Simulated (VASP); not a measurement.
# Si in VASP: notebook, part 2 of 2

VASP 6.6.1.

## Step 4: Single point, PBE

This run uses another cell than the first one, of 16.24 Å³/atom.

File INCAR:

```
SYSTEM = Si
PREC = Accurate ; ENCUT = 500
EDIFF = 1E-6 ; ISMEAR = 0
SIGMA = 0.1 ; LREAL = .False.
LASPH = .True. ; NELM = 120
ALGO = Normal ; ISIF = 2
LWAVE = .False. ; LCHARG = .False.
GGA = PE ; NBANDS = 8
GGA_COMPAT = .False.
```

File KPOINTS:

```
Automatic mesh
0
Gamma
  22 22 22
  0 0 0
```

File POSCAR:

```
Si
1.0
    2.5320903970      0.0000000000      0.0000000000
    0.0000000000      2.5320903970      0.0000000000
    0.0000000000      0.0000000000      2.5327586265
Si
1
Direct
    0.0000000000      0.0000000000      0.5000000000
```

Potentials or basis: VASP PAW PBE potentials, release 64 (Si).

The run is started by

```console
> cat potpaw_PBE.64/Si/POTCAR > POTCAR
> mpirun -np 1 vasp_std > vasp.out
```

OUTCAR:

```text
SYSTEM = Si
   PREC = Accurate
   ENCUT = 500
   EDIFF = 1E-6
   ISMEAR = 0
   LREAL = .False.
   LASPH = .True.
   NELM = 120
   ISIF = 2
   GGA = PE

 ion  position               nearest neighbor table
   1  0.000  0.000  0.500-

  LATTYP: Found a simple tetragonal cell.
 ALAT       =     2.5320903970
 C/A-ratio  =     1.0002639043

  Lattice vectors:

 A1 = (   2.5320903970,   0.0000000000,   0.0000000000)
 A2 = (   0.0000000000,   2.5320903970,   0.0000000000)
 A3 = (   0.0000000000,   0.0000000000,   2.5327586265)

Analysis of symmetry for initial positions (statically):
=====================================================================
 Subroutine PRICEL returns:
 Original cell was already a primitive cell.

 Routine SETGRP: Setting up the symmetry group for a
 simple tetragonal supercell.

 Subroutine GETGRP returns: Found 16 space group operations
 (whereof 16 operations were pure point group operations)
 out of a pool of 16 trial point group operations.

The static configuration has the point symmetry D_4h.

Analysis of symmetry for dynamics (positions and initial velocities):
=====================================================================
 Subroutine PRICEL returns:
 Original cell was already a primitive cell.

 Routine SETGRP: Setting up the symmetry group for a
 simple tetragonal supercell.

 Subroutine GETGRP returns: Found 16 space group operations
 (whereof 16 operations were pure point group operations)
 out of a pool of 16 trial point group operations.

The dynamic configuration has the point symmetry D_4h.

 Subroutine INISYM returns: Found 16 space group operations
 (whereof 16 operations are pure point group operations),
 and found     1 'primitive' translations

----------------------------------------------------------------------------------------

                                     Primitive cell

[... 109 lines left out ...]
  volume/ion in A,a.u.               =      16.24       109.58
  Fermi-wavevector in a.u.,A,eV,Ry     =   1.026229  1.939291 14.328908  1.053145
  Thomas-Fermi vector in A             =   2.160110
   LORBIT       =      0    0 simple, 1 ext, 2 COOP (PROOUT), +10 PAW based schemes
   GGA     = PE    functional components
   LHFCALC =     F    Hartree Fock is set to
   AEXX    =    0.0000 exact exchange contribution
   IVDW    =     0    specifies the selected vdW correction
   LEPSILON=     F    determine dielectric tensor
   LRPA    =     F    only Hartree local field effects (RPA)
 non-spin polarized calculation
 Gauss-broadening in eV      SIGMA  =   0.10
  energy-cutoff  :      500.00
  volume of cell :       16.24
 maximum number of plane-waves:       437
   NGX =  9   NGY =  9   NGZ =  9

 number of electron       4.0000000 magnetization

 Free energy of the ion-electron system (eV)
  ---------------------------------------------------
  ext. energy  EPLUGINS =         0.00000000
  ---------------------------------------------------
  free energy    TOTEN  =        -5.07333961 eV

  energy without entropy =       -5.07111054  energy(sigma->0) =       -5.07222507

 E-fermi :   8.2762     XC(G=0): -10.6054

 val. band max:        8.2723941845   @ k =   0.5000   0.3636   0.0000
 cond. band min:       8.2808449302   @ k =   0.0909   0.0000   0.2273
 fundamental gap:      0.0084507457
 Fermi energy:         8.2761648326

 k-point     1 :       0.0000    0.0000    0.0000
  band No.  band energies     occupation
      1      -4.9365      2.00000
      2      15.6740      0.00000
      3      15.6776      0.00000
      4      15.8932      0.00000
      5      15.9045      0.00000
      6      15.9045      0.00000
      7      23.8819      0.00000
      8      32.9150      0.00000
[... 243 lines left out ...]
 k-point    24 :       0.0909    0.0909    0.0000
  band No.  band energies     occupation
      1      -4.5705      2.00000
      2      12.3573      0.00000
      3      13.4473      0.00000
      4      16.1958      0.00000
      5      17.6382      0.00000
      6      19.8657      0.00000
      7      25.0806      0.00000
      8      30.2120      0.00000

 [... further k-points ...]

------------------------ aborting loop because EDIFF is reached ----------------------------------------

  FORCE on cell =-STRESS in cart. coord.  units (eV):
  Direction    XX          YY          ZZ          XY          YZ          ZX
  --------------------------------------------------------------------------------------
  -------------------------------------------------------------------------------------
  Total       -0.0036196     -0.0036196     -0.0056905      0.0000000      0.0000000      0.0000000
  in kB       -0.3571232     -0.3571232     -0.5614495      0.0000000      0.0000000      0.0000000
  external PRESSURE =      -0.4252319 kB  Pullay stress =       0.0000000 kB

 VOLUME and BASIS-vectors are now :
 -----------------------------------------------------------------------------
  energy-cutoff  :      500.00
  volume of cell :       16.24
      direct lattice vectors                 reciprocal lattice vectors
     2.532090397  0.000000000  0.000000000     0.394930608  0.000000000  0.000000000
     0.000000000  2.532090397  0.000000000     0.000000000  0.394930608  0.000000000
     0.000000000  0.000000000  2.532758627     0.000000000  0.000000000  0.394826412

 POSITION                                       TOTAL-FORCE (eV/Angst)
 -----------------------------------------------------------------------------------
      0.00000      0.00000      1.26638         0.000000      0.000000      0.000000
 -----------------------------------------------------------------------------------
    total drift:                                0.000000      0.000000     -0.000000

  FREE ENERGIE OF THE ION-ELECTRON SYSTEM (eV)
  ---------------------------------------------------
  free  energy   TOTEN  =        -5.0733396059 eV

  energy  without entropy=       -5.0711105362  energy(sigma->0) =       -5.07222507
```

OSZICAR:

```text
N       E                     dE             d eps       ncg     rms          rms(c)
DAV:   1    -0.169434283700E+01   -0.16943E+01   -0.16565E+03 15328   0.389E+02
DAV:   2    -0.505302193278E+01   -0.33587E+01   -0.32456E+01 21288   0.309E+01
DAV:   3    -0.507165703689E+01   -0.18635E-01   -0.18622E-01 17456   0.276E+00
DAV:   4    -0.507168570387E+01   -0.28667E-04   -0.28667E-04 23224   0.113E-01
DAV:   5    -0.507168574227E+01   -0.38395E-07   -0.37571E-07 17488   0.235E-03    0.266E+00
DAV:   6    -0.507258201892E+01   -0.89628E-03   -0.78954E-04 19088   0.170E-01    0.154E+00
DAV:   7    -0.507328587219E+01   -0.70385E-03   -0.23209E-03 18456   0.284E-01    0.149E-01
DAV:   8    -0.507333856411E+01   -0.52692E-04   -0.48022E-05 21720   0.471E-02    0.213E-02
DAV:   9    -0.507333972633E+01   -0.11622E-05   -0.62137E-07 17816   0.502E-03    0.282E-03
DAV:  10    -0.507333960585E+01    0.12048E-06   -0.35652E-07 17272   0.376E-03
   1 F= -.50733396E+01 E0= -.50722251E+01  d E =-.222907E-02
```

stdout:

```text
POSCAR found type information on POSCAR Si
 POSCAR found :  1 types and       1 ions
 scaLAPACK will be used
 LDA part: xc-table for (Slater+PW92), standard interpolation
 POSCAR, INCAR and KPOINTS ok, starting setup
 FFT: planning ... GRIDC
 FFT: planning ... GRID_SOFT
 FFT: planning ... GRID
 WAVECAR not read
 entering main loop
```

Run time: 35 s. Hardware: 1 thread of Intel Xeon 8481C, shared host; peak memory 0.2 GiB.

What came out:

```yaml
Free_energy: -5.0733 eV
Pressure: 0.0 GPa
Band_gap_on_the_k_mesh: zero (bands 2 and 3 overlap by 10.31 eV)
```

## Step 5: The runs side by side

| task | cell | k mesh | gap on the mesh (eV) | pressure (GPa) |
| --- | --- | --- | --- | --- |
| single point | a = 2.583, b = 2.496, c = 2.496 Å, 1 atom | 8 × 6 × 6 | none | -0.1 |
| relaxation of cell and atoms | relaxed from a = 2.496, b = 2.496, c = 2.583 Å, 1 atom | 22 × 22 × 22 | none | 0.0 |
| single point | a = 2.532, b = 2.532, c = 2.533 Å, 1 atom | 22 × 22 × 22 | none | 0.0 |

Alike in all rows: level PBE; potentials or basis VASP PAW PBE potentials, release 64 (Si); no spin polarisation; cutoff (eV) 500; smearing gaussian 0.1 eV.

Caveats: some runs use coarse meshes.

Total energies depend on the potentials used, so only differences within one code and one set of settings carry meaning.

The gap in the log of VASP goes by the Fermi energy; the results here count the filled bands.